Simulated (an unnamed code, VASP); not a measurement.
**Two plane-wave programs on GaSe**

```
Ga Se
1.0
     3.74200    0.00000    0.00000
    -1.87100    3.24067    0.00000
     0.00000    0.00000   15.91900
Ga Se
4 4
Direct
  0.33333 0.66667 0.17700
  0.66667 0.33333 0.67700
  0.33333 0.66667 0.32300
  0.66667 0.33333 0.82300
  0.33333 0.66667 0.60000
  0.66667 0.33333 0.10000
  0.33333 0.66667 0.90000
  0.66667 0.33333 0.40000
```

Alike in both runs: task single point; functional PBE; k mesh 5 × 5 × 1; no spin polarisation.

|  | VASP | unnamed code |
| --- | --- | --- |
| version | VASP 6.6.1 | unnamed code |
| potentials or method | VASP PAW PBE potentials, release 64 (Ga_d, Se), cutoff 500 eV | plane waves, PAW |
| occupations | gaussian, width 0.01 eV | fixed |
| valence electrons in the cell | 76 | 116 |

The unnamed code gave:

- gap on the k mesh at the Fermi level (eV): 1.21

Which values does VASP return?

gap on the k mesh at the Fermi level (eV): 1.20.

VASP's potentials hold 76 valence electrons a cell and the unnamed code's 116, so a difference there can come from the potentials and not from the codes.
